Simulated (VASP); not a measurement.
# Ta2S (P4/mmm) in VASP: a series of runs, part 2 of 2

VASP 6.6.1.

**5. Relaxation of cell and atoms, PBE**

This run uses another cell than the first one, of 19.84 Å³/atom, 1.008 times its volume.

INCAR reads:

```
PREC     = Accurate       # precision mode
ENCUT    = 600            # plane-wave cutoff, eV
EDIFF    = 1E-6           # SCF threshold, eV
ISMEAR   = 0              # smearing method
SIGMA    = 0.1            # smearing width, eV
LREAL    = False          # projectors in reciprocal space
LASPH    = True           # aspherical terms in the spheres
NELM     = 80             # most SCF steps
ALGO     = Normal         # electronic algorithm
ISIF     = 3              # what is computed and relaxed
LWAVE    = False          # write WAVECAR
LCHARG   = False          # write CHGCAR
GGA      = PE             # functional
IBRION   = 2              # ionic algorithm
NSW      = 90             # ionic steps
EDIFFG   = -0.04          # ionic threshold
```

KPOINTS reads:

```
Automatic mesh
0
Gamma
  6 6 4
```

POSCAR reads:

```
Ta2S
1.0
    3.0373784600      0.0000000000      0.0000000000
    0.0000000000      3.0373784600      0.0000000000
    0.0000000000      0.0000000000      6.4513241700
Ta S
2 1
Direct
    0.5000000000      0.5000000000      0.2581989100
    0.5000000000      0.5000000000      0.7418010900
    0.5000000000      0.5000000000      0.5000000000
```

Launch:

```bash
$ cat potpaw_PBE.64/Ta_pv/POTCAR potpaw_PBE.64/S/POTCAR > POTCAR
$ mpirun -np 1 vasp_std > vasp.out
```

Wall time 12 min (1 thread of Intel Xeon 6975P-C (Granite Rapids), shared host); peak memory 0.21 GiB.

Results (log left out):

```
Free energy                            : -25.6025 eV
Relaxed volume                         : 19.67 Å³/atom
Relaxed cell                           : a = 2.788 Å, b = 2.788 Å, c = 7.591 Å, α = 90.00°, β = 90.00°, γ = 90.00°
Space group after relaxing (to 0.05 Å) : P4/mmm (No. 123)
Energy gained by relaxing              : 8934.0 meV/atom
Ionic steps                            : 58
Pressure after relaxing                : 0.0 GPa
Largest force after relaxing           : 0.005 eV/Å
Band gap on the k mesh                 : zero (band 14 reaches 6.37 eV, above the bottom of band 15 at 4.81 eV)
```

Forces on the atoms (eV/Å):
```
Ta   0.000  0.000 -0.005
Ta   0.000  0.000  0.005
S    0.000  0.000  0.000
```

Step by step:
```
step  energy change (eV)  largest force (eV/Å)  pressure (GPa)  volume (Å³)
   1              0.0000               59.9458          157.00        59.52
   3            -18.7407                0.5742          -21.90       132.29
   5            -22.1352                6.3362           -2.47       105.46
   7            -22.7193                1.0443          -12.69       111.29
   9            -22.8274                0.2424          -10.35       109.32
  11            -24.0431                0.8304           -0.15        87.10
  13            -24.0826                0.1915           -0.61        85.99
  15            -24.1109                0.1714           -1.13        85.00
  17            -24.2833                0.0410           -1.87        80.23
  19            -25.8150                4.6754            4.43        59.38
  21            180.9054              760.0695          734.96        58.81
  23            161.9177              605.1613         1270.51        35.48
  25            247.9065              621.7762         2070.44        29.19
  27            242.5332              602.5840         2041.75        29.24
  29            219.9942              520.4981         1912.85        29.47
  31            153.4164              249.2093         1500.93        30.39
  33             92.4567              156.0083          796.67        34.08
  35             53.6709              108.1688          574.65        36.70
  37            -19.0083                9.8947           97.33        48.65
  39            -25.3314                3.2014           18.77        55.83
  41            -25.8617                4.6878           -3.43        63.79
  43            -25.8817                4.3850           -4.61        64.40
  45            -26.1873                2.7282           -6.77        64.33
  47            -26.4053                1.3389           -7.37        63.15
  49            -26.6156                0.9039           11.11        54.48
  51            -26.6765                1.1833            4.26        56.94
  53            -26.7765                0.0800            3.56        57.69
  55            -26.8010                0.0267           -0.34        59.28
  57            -26.8017                0.0164           -0.13        59.14
  58            -26.8019                0.0052            0.05        59.01
```

Final structure:
```
Ta S
1.0
     2.78799    0.00000    0.00000
     0.00000    2.78799    0.00000
     0.00000    0.00000    7.59141
Ta S
2 1
Direct
  0.50000 0.50000 0.81356
  0.50000 0.50000 0.18644
  0.50000 0.50000 0.50000
```

Levels at points of the mesh, in eV from the Fermi level:
```csv
k point,band 10,band 11,band 12,band 13,band 14,band 15,band 16,band 17,band 18
"(0.00, 0.00, 0.00)",-3.83,-2.36,-1.99,-1.93,0.02,0.02,3.55,3.55,4.08
"(0.50, 0.00, 0.00)",-2.70,-2.42,-1.80,-1.41,-0.65,0.98,2.32,2.38,2.66
"(0.50, 0.50, 0.00)",-3.59,-3.50,-2.73,-0.68,-0.68,0.12,0.12,0.59,3.94
"(0.00, 0.00, 0.50)",-4.41,-2.34,-1.96,-1.34,0.16,0.16,2.52,2.52,3.45
"(0.50, 0.00, 0.50)",-3.23,-2.33,-1.89,0.31,1.08,1.13,1.13,2.34,3.19
"(0.50, 0.50, 0.50)",-4.30,-3.44,-2.83,-1.72,-1.72,2.02,2.02,3.04,4.25
```

Caveat: spin-orbit coupling is left out, which moves the levels of the heavy elements.

**6. Single point, PBE, collinear spin, ferromagnetic start**

This run uses another cell than the first one, of 19.84 Å³/atom, 1.008 times its volume.

INCAR reads:

```
PREC = Accurate
ENCUT = 520
EDIFF = 1E-7
ISMEAR = 0
SIGMA = 0.1
LREAL = False
LASPH = True
NELM = 150
ALGO = Normal
ISIF = 2
LWAVE = False
LCHARG = False
ISPIN = 2
MAGMOM = 1 1 0
LORBIT = 11
LMAXMIX = 4
GGA = PE
NBANDS = 25
```

KPOINTS reads:

```
regular mesh
0
Gamma
  6 6 4
```

POSCAR is that of step 5.

Potentials or basis: VASP PAW PBE potentials, release 64 (Ta_pv, S).

Launch:

```bash
$ cat potpaw_PBE.64/Ta_pv/POTCAR potpaw_PBE.64/S/POTCAR > POTCAR
$ mpirun -np 1 vasp_std > vasp.out
```

It took 35 s on 1 thread of Intel Xeon 6975P-C (Granite Rapids), shared host; peak memory 0.22 GiB.

It converged, with:

* Free energy: 1.2019 eV
* Pressure: 157.0 GPa
* Largest force: 59.951 eV/Å
* Band gap on the k mesh: zero (filled and empty bands overlap)
* Net moment: 0.00 μB per cell
* Valence electrons inside the program's atomic spheres: Ta 10.19; S 4.58

Forces in eV/Å, atoms in the order of the input:
```
Ta    0.000   0.000 -59.951
Ta    0.000   0.000  59.951
S     0.000   0.000   0.000
```

Stress tensor (GPa, compression positive):
```
-12.14   0.00   0.00
  0.00 -12.14   0.00
  0.00   0.00 495.18
```

Levels at points of the mesh, in eV from the Fermi level:
Spin up:
```csv
k point,band 10,band 11,band 12,band 13,band 14,band 15,band 16,band 17,band 18,band 19
"(0.00, 0.00, 0.00)",-4.45,-3.70,-1.98,-1.95,-1.84,-0.83,0.84,0.84,4.32,4.96
"(0.50, 0.00, 0.00)",-2.40,-1.77,-1.33,-1.16,-0.48,0.91,1.06,1.75,2.68,3.06
"(0.50, 0.50, 0.00)",-2.84,-1.51,-1.30,-0.90,-0.90,2.44,2.44,2.99,5.17,6.09
"(0.00, 0.00, 0.50)",-5.04,-4.21,-3.28,-1.84,-1.00,0.48,0.48,2.79,4.04,4.37
"(0.50, 0.00, 0.50)",-3.38,-2.41,-2.26,-1.62,0.75,1.36,1.84,2.08,2.55,4.79
"(0.50, 0.50, 0.50)",-2.87,-2.62,-1.69,-1.64,-1.64,5.06,5.10,5.10,5.11,5.11
```
Spin down:
| k point | band 11 | band 12 | band 13 | band 14 | band 15 | band 16 | band 17 | band 18 |
| --- | --- | --- | --- | --- | --- | --- | --- | --- |
| (0.00, 0.00, 0.00) | -3.70 | -1.98 | -1.95 | -1.84 | -0.83 | 0.84 | 0.84 | 4.32 |
| (0.50, 0.00, 0.00) | -1.77 | -1.33 | -1.16 | -0.48 | 0.91 | 1.06 | 1.75 | 2.68 |
| (0.50, 0.50, 0.00) | -1.51 | -1.30 | -0.90 | -0.90 | 2.44 | 2.44 | 2.99 | 5.17 |
| (0.00, 0.00, 0.50) | -4.21 | -3.28 | -1.84 | -1.00 | 0.48 | 0.48 | 2.79 | 4.04 |
| (0.50, 0.00, 0.50) | -2.41 | -2.26 | -1.62 | 0.75 | 1.36 | 1.84 | 2.08 | 2.55 |
| (0.50, 0.50, 0.50) | -2.62 | -1.69 | -1.64 | -1.64 | 5.06 | 5.10 | 5.10 | 5.12 |

Caveat: spin-orbit coupling is left out, which moves the levels of the heavy elements; forces of over 1 eV/Å act on the atoms, so gaps and moduli don't describe the material at rest.

**7. The runs side by side**

```tsv
task	spin	cell	k mesh	cutoff (eV)	gap on the mesh (eV)	pressure (GPa)	moment (μB)	largest force (eV/Å)
single point	off	a = 2.791, b = 2.791, c = 7.583 Å, 3 atoms	6 × 6 × 4	520	none	0.0	-	-
single point	off	a = 3.037, b = 3.037, c = 6.451 Å, 3 atoms	6 × 6 × 4	520	none	157.0	-	59.95
single point	collinear, ferromagnetic start	a = 2.791, b = 2.791, c = 7.583 Å, 3 atoms	6 × 6 × 2	520	none	0.1	0.00	0.16
relaxation of cell and atoms	off	relaxed from a = 3.037, b = 3.037, c = 6.451 Å, 3 atoms	6 × 6 × 4	600	none	0.0	-	0.01
single point	collinear, ferromagnetic start	a = 3.037, b = 3.037, c = 6.451 Å, 3 atoms	6 × 6 × 4	520	none	157.0	0.00	59.95
```

Alike in all rows: level PBE; potentials or basis VASP PAW PBE potentials, release 64 (Ta_pv, S); smearing gaussian 0.1 eV.

Caveats: some runs use coarse meshes; spin-orbit coupling is left out, which moves the levels of the heavy elements; forces of over 1 eV/Å act on the atoms, so gaps and moduli don't describe the material at rest (some runs).

Absolute energies hang on the potentials; compare differences alone.
